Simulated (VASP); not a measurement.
Here is a VASP 6.6.1 calculation.

INCAR

```
PREC = Accurate
ENCUT = 520
EDIFF = 1E-7
ISMEAR = 0
SIGMA = 0.1
LREAL = False
LASPH = True
NELM = 100
ALGO = Normal
ISIF = 2
LWAVE = False
LCHARG = True
GGA = PS
LELF = True
LVHAR = True
NBANDS = 26
```

File KPOINTS:

```
regular mesh
0
Gamma
  10 10 8
```

The input POSCAR:

```
CoSi2
1.0
    2.7018136598      2.7018136598      0.0000000000
   -2.7018136598      2.7018136598      0.0000000000
    0.0000000000      0.0000000000      5.0734450753
Co Si
2 4
Direct
    0.0000000000      0.0000000000      0.0000000000
    0.5000000000      0.5000000000      0.5000000000
    0.0000000000      0.5000000000      0.7500000000
    0.5000000000      0.0000000000      0.7500000000
    0.5000000000      0.0000000000      0.2500000000
    0.0000000000      0.5000000000      0.2500000000
```

Potentials or basis: VASP PAW PBE potentials, release 64 (Co, Si).

Launch:

```sh
$ cat potpaw_PBE.64/Co/POTCAR potpaw_PBE.64/Si/POTCAR > POTCAR
$ mpirun -np 1 vasp_std > vasp.out
```

Problem. Predict the band gap on the k mesh.

Solution. Zero (bands 17 and 18 overlap by 2.88 eV).

Problem. Estimate the pressure.

Solution. 2.8 GPa.

Stress tensor (GPa, compression positive):
```
0.14 0.00 0.00
0.00 0.14 0.00
0.00 0.00 8.24
```

Caveat: the cell differs from its parent crystal (uniaxial strain along c: -4.5 %, then relaxed in part); the stress differs along the axes, from 0 to 8 GPa; the PAW data sets were made with another functional, which shifts forces and pressure a little; the run has no spin polarisation. Spin polarisation is off, so any magnetic state and its effect on volume and gap are missing.

Cost: the PBEsol single point behind this (6 atoms in its input) took 4.4 min of wall time on one MPI rank of Intel Xeon 8259CL. The host was shared, so the time is rough.
